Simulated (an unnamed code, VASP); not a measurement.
# One calculation of Bi2Te3, two programs

```xyz
5
Lattice="2.1930 1.2661 10.4706 -2.1930 1.2661 10.4706 0.0000 -2.5323 10.4706" Properties=species:S:1:pos:R:3 pbc="T T T"
Bi    0.0000    0.0000   12.5648
Bi    0.0000    0.0000   18.8472
Te    0.0000    0.0000    0.0000
Te    0.0000    0.0000    6.5808
Te    0.0000    0.0000   24.8311
```

Change from the starting cell: zz strain of +3 %, crystal datasets.

Alike in both runs: task electric field gradients; functional PBE; k mesh 7 × 7 × 7; occupations fermi-dirac, width 0.08 eV; no spin polarisation.

|  | VASP | unnamed code |
| --- | --- | --- |
| version | VASP 6.6.1 | unnamed code |
| potentials or method | VASP PAW PBE potentials, release 64 (Bi_d, Te), cutoff 520 eV | all-electron PAW with datasets made for the crystal, scalar-relativistic |

```tsv
	VASP	unnamed code	unnamed code less VASP
pressure (GPa)	0.3	0.3	+0.03
traceless stress, the component that is largest in VASP (GPa)	-0.84	-0.85	-0.005
rms of the force components (eV/Å)	0.112	0.116	+0.0045
size of Vzz on the site where it differs most (V/Å²)	120.6	125.6	+5.08
```

Atom by atom the forces differ by 0.005 eV/Å (rms over components). The unnamed code ran all-electron here, and VASP with PAW potentials.

Spin-orbit coupling is off throughout.

Cost of the runs:

- unnamed code: 16 s of wall time on 2 threads of an Arm Neoverse V1, started by `dft run input.yaml --threads 2 --pin off --max-ram 6144MiB --backend cpu --events-out ev --progress --plain --runs-dir out`.

Each run was timed once on a shared host, so it is rough. A run may also have computed things that aren't shown. The unnamed code was a development build.
